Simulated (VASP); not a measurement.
# Ir4Pt (Pm-3m) in VASP: a series of runs

The runs below take Ir4Pt through relaxation of cell and atoms, single point, with PBE.

All numbers are computed with VASP 6.6.1; they aren't measurements. Logs are shortened: lines on timing, memory, paths and dates and some standing lists are left out, and cuts for length are marked.

## (1) The cell of the first run

It takes space group Pm-3m (No. 221, cubic). The conventional cell has a = 4.112 Å, b = 4.112 Å, c = 4.112 Å, α = 90.00°, β = 90.00°, γ = 90.00°. Within 2.7 Å of Ir (site symmetry 4/mmm) lie 2 Pt at 2.06 Å. Ir (site symmetry m-3m) has 12 Ir at 2.91 Å and 8 Pt at 3.56 Å within 3.8 Å. Pt (site symmetry m-3m) has 6 Ir at 2.06 Å within 2.7 Å.

The cell was generated, and may not be a known phase.

## (2) Relaxation of cell and atoms, PBE

Contents of INCAR:

```
ALGO     = Normal         # electronic algorithm
EDIFF    = 1E-7           # SCF threshold, eV
EDIFFG   = -0.08          # ionic threshold
ENCUT    = 500            # plane-wave cutoff, eV
GGA      = PE             # functional
GGA_COMPAT= F            
IBRION   = 2              # ionic algorithm
ISIF     = 3              # what is computed and relaxed
ISMEAR   = 0              # smearing method
LASPH    = T              # aspherical terms in the spheres
LCHARG   = F              # write CHGCAR
LREAL    = F              # projectors in reciprocal space
LWAVE    = F              # write WAVECAR
NELM     = 120            # most SCF steps
NELMIN   = 4            
NSW      = 36             # ionic steps
PREC     = Accurate       # precision mode
SIGMA    = 0.2            # smearing width, eV
```

Contents of KPOINTS:

```
k-points
0
Gamma
  4 4 4
```

Contents of POSCAR:

```
Ir4Pt
1.0
    4.1120600600      0.0000000000      0.0000000000
    0.0000000000      4.1120600600      0.0000000000
    0.0000000000      0.0000000000      4.1120600600
Ir Pt
4 1
Direct
    0.0000000000      0.5000000000      0.5000000000
    0.5000000000      0.0000000000      0.5000000000
    0.5000000000      0.5000000000      0.0000000000
    0.0000000000      0.0000000000      0.0000000000
    0.5000000000      0.5000000000      0.5000000000
```

Potentials or basis: VASP PAW PBE potentials, release 64 (Ir, Pt).

On the command line:

```sh
> cat potpaw_PBE.64/Ir/POTCAR potpaw_PBE.64/Pt/POTCAR > POTCAR
> mpirun -np 1 vasp_std > vasp.out
```

OUTCAR:

```text
EDIFF = 1E-7
   EDIFFG = -0.08
   ENCUT = 500
   GGA = PE
   IBRION = 2
   ISIF = 3
   ISMEAR = 0
   LASPH = T
   LREAL = F
   NELM = 120
   NELMIN = 4
   NSW = 36
   PREC = Accurate

 ion  position               nearest neighbor table
   1  0.000  0.500  0.500-   5 2.06   5 2.06   4 2.91   2 2.91   3 2.91   4 2.91   2 2.91   4 2.91
                             4 2.91   2 2.91   3 2.91   3 2.91   3 2.91   2 2.91
   2  0.500  0.000  0.500-   5 2.06   5 2.06   4 2.91   1 2.91   3 2.91   4 2.91   1 2.91   3 2.91
                             3 2.91   3 2.91   1 2.91   4 2.91   4 2.91   1 2.91
   3  0.500  0.500  0.000-   5 2.06   5 2.06   4 2.91   1 2.91   1 2.91   2 2.91   2 2.91   2 2.91
                             4 2.91   2 2.91   1 2.91   4 2.91   1 2.91   4 2.91
   4  0.000  0.000  0.000-   1 2.91   2 2.91   3 2.91   1 2.91   2 2.91   1 2.91   3 2.91   1 2.91
                             2 2.91   3 2.91   2 2.91   3 2.91
   5  0.500  0.500  0.500-   1 2.06   2 2.06   3 2.06   3 2.06   2 2.06   1 2.06

  LATTYP: Found a simple cubic cell.
 ALAT       =     4.1120600600

  Lattice vectors:

 A1 = (   4.1120600600,   0.0000000000,   0.0000000000)
 A2 = (   0.0000000000,   4.1120600600,   0.0000000000)
 A3 = (   0.0000000000,   0.0000000000,   4.1120600600)

Analysis of symmetry for initial positions (statically):
=====================================================================
 Subroutine PRICEL returns:
 Original cell was already a primitive cell.

 Routine SETGRP: Setting up the symmetry group for a
 simple cubic supercell.

 Subroutine GETGRP returns: Found 48 space group operations
 (whereof 48 operations were pure point group operations)
 out of a pool of 48 trial point group operations.

The static configuration has the point symmetry O_h .

Analysis of symmetry for dynamics (positions and initial velocities):
=====================================================================
 Subroutine PRICEL returns:
 Original cell was already a primitive cell.

 Routine SETGRP: Setting up the symmetry group for a
 simple cubic supercell.

 Subroutine GETGRP returns: Found 48 space group operations
 (whereof 48 operations were pure point group operations)
 out of a pool of 48 trial point group operations.

The dynamic configuration has the point symmetry O_h .

 Subroutine INISYM returns: Found 48 space group operations
 (whereof 48 operations are pure point group operations),
 and found     1 'primitive' translations

----------------------------------------------------------------------------------------

                                     Primitive cell

  volume of cell :      69.5310

  direct lattice vectors                    reciprocal lattice vectors
     4.112060060  0.000000000  0.000000000     0.243187109  0.000000000  0.000000000
     0.000000000  4.112060060  0.000000000     0.000000000  0.243187109  0.000000000
     0.000000000  0.000000000  4.112060060     0.000000000  0.000000000  0.243187109

  length of vectors
     4.112060060  4.112060060  4.112060060     0.243187109  0.243187109  0.243187109

  position of ions in fractional coordinates (direct lattice)
     0.000000000  0.500000000  0.500000000
     0.500000000  0.000000000  0.500000000
     0.500000000  0.500000000  0.000000000
     0.000000000  0.000000000  0.000000000
     0.500000000  0.500000000  0.500000000

  ion indices of the primitive-cell ions
   primitive index   ion index
                 1           1
                 2           2
                 3           3
                 4           4
                 5           5

----------------------------------------------------------------------------------------

 KPOINTS: k-points

Automatic generation of k-mesh.
 Grid dimensions read from file:
 generate k-points for:    4    4    4

 Generating k-lattice:

  Cartesian coordinates                     Fractional coordinates (reciprocal lattice)
     0.060796777  0.000000000  0.000000000     0.250000000  0.000000000  0.000000000
     0.000000000  0.060796777  0.000000000     0.000000000  0.250000000  0.000000000
     0.000000000  0.000000000  0.060796777     0.000000000  0.000000000  0.250000000

  Length of vectors
     0.060796777  0.060796777  0.060796777

  Shift w.r.t. Gamma in fractional coordinates (k-lattice)
     0.000000000  0.000000000  0.000000000

 Subroutine IBZKPT returns following result:
 ===========================================

 Found     10 irreducible k-points:

 Following reciprocal coordinates:
            Coordinates               Weight
  0.000000  0.000000  0.000000      1.000000
  0.250000  0.000000  0.000000      6.000000
  0.500000  0.000000  0.000000      3.000000
  0.250000  0.250000  0.000000     12.000000
  0.500000  0.250000  0.000000     12.000000
  0.500000  0.500000  0.000000      3.000000
  0.250000  0.250000  0.250000      8.000000
  0.500000  0.250000  0.250000     12.000000
  0.500000  0.500000  0.250000      6.000000
  0.500000  0.500000  0.500000      1.000000
   k-points           NKPTS =     10   k-points in BZ     NKDIM =     10   number of bands    NBANDS=     27
   number of dos      NEDOS =    301   number of ions     NIONS =      5
   total plane-waves  NPLWV =  27000
   dimension x,y,z NGX =    30 NGY =   30 NGZ =   30
   dimension x,y,z NGXF=    60 NGYF=   60 NGZF=   60
   ions per type =               4   1
   NGX,Y,Z   is equivalent  to a cutoff of  12.13, 12.13, 12.13 a.u.
   NGXF,Y,Z  is equivalent  to a cutoff of  24.26, 24.26, 24.26 a.u.
 SYSTEM =  unknown system
   PREC   = accura    normal or accurate (medium, high low for compatibility)
   ISTART =      0    job   : 0-new  1-cont  2-samecut
   ICHARG =      2    charge: 1-file 2-atom 10-const
   ISPIN  =      1    spin polarized calculation?
   LNONCOLLINEAR =      F non collinear calculations
   LSORBIT =      F    spin-orbit coupling
   LASPH  =      T    aspherical Exc in radial PAW
   ENCUT  =  500.0 eV  36.75 Ry    6.06 a.u.   7.50  7.50  7.50*2*pi/ulx,y,z
   NELM   =    120;   NELMIN=  4; NELMDL= -5     # of ELM steps
   EDIFF  = 0.1E-06   stopping-criterion for ELM
   LREAL  =      F    real-space projection
   EDIFFG = -.8E-01   stopping-criterion for IOM
   NSW    =     36    number of steps for IOM
   IBRION =      2    ionic relax: 0-MD 1-quasi-New 2-CG
   NFREE  =      1    steps in history (QN), initial steepest desc. (CG)
   ISIF   =      3    stress and relaxation
   ISYM   =      2    0-nonsym 1-usesym 2-fastsym
   POTIM  = 0.5000    time-step for ionic-motion
   TEBEG  =    0.0;   TEEND  =   0.0 temperature during run
   PSTRESS=    0.0 pullay stress
   NELECT =      46.0000    total number of electrons
   NUPDOWN=      -1.0000    fix difference up-down
   EMIN   =  10.00;   EMAX   =-10.00  energy-range for DOS
   EFERMI =   0.00;   METHOD = LEGACY
   ISMEAR =     0;   SIGMA  =   0.20  broadening in eV -4-tet -1-fermi 0-gaus
   EFERMI_NEDOS =   21; number of points for ismear=-14 and -15
   IALGO  =     38    algorithm
   IMIX   =      4    mixing-type and parameters
     AMIX     =   0.40;   BMIX     =  1.00
     AMIX_MAG =   1.60;   BMIX_MAG =  1.00
  volume/ion in A,a.u.               =      13.91        93.84
  Fermi-wavevector in a.u.,A,eV,Ry     =   1.426488  2.695671 27.686044  2.034867
  Thomas-Fermi vector in A             =   2.546759
   LORBIT       =      0    0 simple, 1 ext, 2 COOP (PROOUT), +10 PAW based schemes
   GGA     = PE    functional components
   LHFCALC =     F    Hartree Fock is set to
   AEXX    =    0.0000 exact exchange contribution
   IVDW    =     0    specifies the selected vdW correction
   LEPSILON=     F    determine dielectric tensor
   LRPA    =     F    only Hartree local field effects (RPA)
 conjugate gradient relaxation of ions
 non-spin polarized calculation
 Gauss-broadening in eV      SIGMA  =   0.20
  energy-cutoff  :      500.00
  volume of cell :       69.53
 maximum number of plane-waves:      1791
 NGX is ok and might be reduce to    30

--------------------------------------- Ionic step        1  -------------------------------------------

 number of electron      45.9999989 magnetization

 Free energy of the ion-electron system (eV)
  ---------------------------------------------------
  ext. energy  EPLUGINS =         0.00000000
  ---------------------------------------------------
  free energy    TOTEN  =       -18.00984530 eV

  energy without entropy =      -17.93396659  energy(sigma->0) =      -17.97190594

 E-fermi :  11.3050     XC(G=0): -13.8082

 val. band max:       11.1849791231   @ k =   0.2500   0.2500   0.0000
 cond. band min:      11.3844370991   @ k =   0.5000   0.2500   0.2500
 fundamental gap:      0.1994579760
 Fermi energy:        11.3049711356

 k-point     1 :       0.0000    0.0000    0.0000
  band No.  band energies     occupation
      1      -1.4600      2.00000
      2      -1.4600      2.00000
      3      -0.9201      2.00000
      4      -0.7353      2.00000
      5      -0.7353      2.00000
      6      -0.7353      2.00000
[... 325 lines left out ...]
  energy  without entropy=      -17.9339665866  energy(sigma->0) =      -17.97190594

--------------------------------------- Ionic step        2  -------------------------------------------

 number of electron      46.0000087 magnetization

 E-fermi :  -2.0628     XC(G=0):  -6.4931

 val. band max:       -2.0643734795   @ k =   0.5000   0.2500   0.2500
 cond. band min:      -2.0603232359   @ k =   0.2500   0.0000   0.0000
 fundamental gap:      0.0040502436
 Fermi energy:        -2.0627913440

 k-point     1 :       0.0000    0.0000    0.0000
  band No.  band energies     occupation
      1      -4.8468      2.00000
      2      -3.9583      2.00000
      3      -3.9583      2.00000
      4      -3.3720      2.00000
      5      -3.3720      2.00000
      6      -3.3720      2.00000
[... 364 lines left out ...]
  energy  without entropy=      -26.9447751905  energy(sigma->0) =      -27.13142408

--------------------------------------- Ionic step        4  -------------------------------------------

 number of electron      45.9999977 magnetization

 E-fermi :   4.1148     XC(G=0): -10.9508

 val. band max:        4.0690794727   @ k =   0.5000   0.5000   0.2500
 cond. band min:       4.1234973830   @ k =   0.5000   0.2500   0.2500
 fundamental gap:      0.0544179103
 Fermi energy:         4.1147635762

 k-point     1 :       0.0000    0.0000    0.0000
  band No.  band energies     occupation
      1      -3.8915      2.00000
      2      -2.9017      2.00000
      3      -2.9017      2.00000
      4      -1.8273      2.00000
      5      -1.8273      2.00000
      6      -1.8273      2.00000
[... 403 lines left out ...]
  energy  without entropy=      -28.9402219580  energy(sigma->0) =      -29.06003989

--------------------------------------- Ionic step        7  -------------------------------------------

 number of electron      46.0000026 magnetization

 Free energy of the ion-electron system (eV)
  ---------------------------------------------------
  ext. energy  EPLUGINS =         0.00000000
  ---------------------------------------------------
  free energy    TOTEN  =       -29.18254829 eV

  energy without entropy =      -28.94740755  energy(sigma->0) =      -29.06497792

 E-fermi :   5.4020     XC(G=0): -11.5535

 val. band max:        5.3484465096   @ k =   0.5000   0.5000   0.2500
 cond. band min:       5.4176757451   @ k =   0.5000   0.2500   0.2500
 fundamental gap:      0.0692292354
 Fermi energy:         5.4019704486

 k-point     1 :       0.0000    0.0000    0.0000
  band No.  band energies     occupation
      1      -3.5053      2.00000
      2      -2.6953      2.00000
      3      -2.6953      2.00000
      4      -1.6090      2.00000
      5      -1.6090      2.00000
      6      -1.6090      2.00000
[... 321 lines left out ...]
  FREE ENERGIE OF THE ION-ELECTRON SYSTEM (eV)
  ---------------------------------------------------
  free  energy   TOTEN  =       -29.1825482937 eV

  energy  without entropy=      -28.9474075514  energy(sigma->0) =      -29.06497792

 reached required accuracy - stopping structural energy minimisation
```

It took 7.2 min on 1 thread of Intel Xeon 8481C, shared host; peak memory 0.18 GiB.

What came out:

```
Free energy                           : -29.1825 eV
Relaxed volume                        : 20.70 Å³/atom
Relaxed cell                          : a = 4.695 Å, b = 4.695 Å, c = 4.695 Å, α = 90.00°, β = 90.00°, γ = 90.00°
Space group after relaxing (to 0.1 Å) : Pm-3m (No. 221)
Pressure after relaxing               : 0.0 GPa
Band gap on the k mesh                : zero (bands 23 and 24 overlap by 0.95 eV)
```

Final structure:
```
Ir Pt
1.0
     4.69482    0.00000    0.00000
     0.00000    4.69482    0.00000
     0.00000    0.00000    4.69482
Ir Pt
4 1
Cartesian
  0.0000 2.3474 2.3474
  2.3474 0.0000 2.3474
  2.3474 2.3474 0.0000
  0.0000 0.0000 0.0000
  2.3474 2.3474 2.3474
```

Caveat: the k points lie up to 0.33 Å⁻¹ apart in the final cell, too coarse for converged energies and pressures of a metal; the volume moved by over 15 % at a fixed basis, so the end points are rough; the highest band is partly filled, so the run has too few bands; spin-orbit coupling is left out, which moves the levels of the heavy elements.

## (3) Single point, PBE

This run uses another cell than the first one, of 20.63 Å³/atom.

Contents of INCAR:

```
SYSTEM = Ir4Pt
ALGO = Normal
EDIFF = 1E-6
ENCUT = 500
GGA = PE
GGA_COMPAT = .FALSE.
ISIF = 2
ISMEAR = 0
LASPH = .TRUE.
LCHARG = .FALSE.
LREAL = .FALSE.
LWAVE = .FALSE.
NBANDS = 31
NELM = 120
PREC = Accurate
SIGMA = 0.2
```

Contents of KPOINTS:

```
k-points
0
G
  4 4 4
  0 0 0
```

Changes to POSCAR since step 2:

```diff
@@ -2,5 +2,5 @@
 1.0
-    4.1120600600      0.0000000000      0.0000000000
-    0.0000000000      4.1120600600      0.0000000000
-    0.0000000000      0.0000000000      4.1120600600
+    4.6896942924      0.0000000000      0.0000000000
+    0.0000000000      4.6896942924      0.0000000000
+    0.0000000000      0.0000000000      4.6896942924
 Ir Pt
```

Potentials or basis: VASP PAW PBE potentials, release 64 (Ir, Pt).

On the command line:

```sh
> cat potpaw_PBE.64/Ir/POTCAR potpaw_PBE.64/Pt/POTCAR > POTCAR
> mpirun -np 1 vasp_std > vasp.out
```

Wall time 34 s (1 thread of Intel Xeon 8481C, shared host); peak memory 0.21 GiB.

It converged, with:

- Free energy: -29.1940 eV
- Pressure: 0.5 GPa
- Band gap on the k mesh: zero (bands 23 and 24 overlap by 0.95 eV)

Levels at points of the mesh, in eV from the Fermi level:
```tsv
k point	band 21	band 22	band 23	band 24	band 25	band 26
(0.00, 0.00, 0.00)	0.26	0.67	0.67	0.67	0.89	0.89
(0.50, 0.00, 0.00)	-0.45	-0.15	0.06	0.06	0.43	0.47
(0.50, 0.50, 0.00)	-0.99	-0.74	-0.69	0.17	0.17	0.27
(0.50, 0.50, 0.50)	-0.52	-0.28	-0.28	-0.28	0.25	0.25
```

Caveat: spin-orbit coupling is left out, which moves the levels of the heavy elements.

The gap in the log of VASP goes by the Fermi energy; the results here count the filled bands.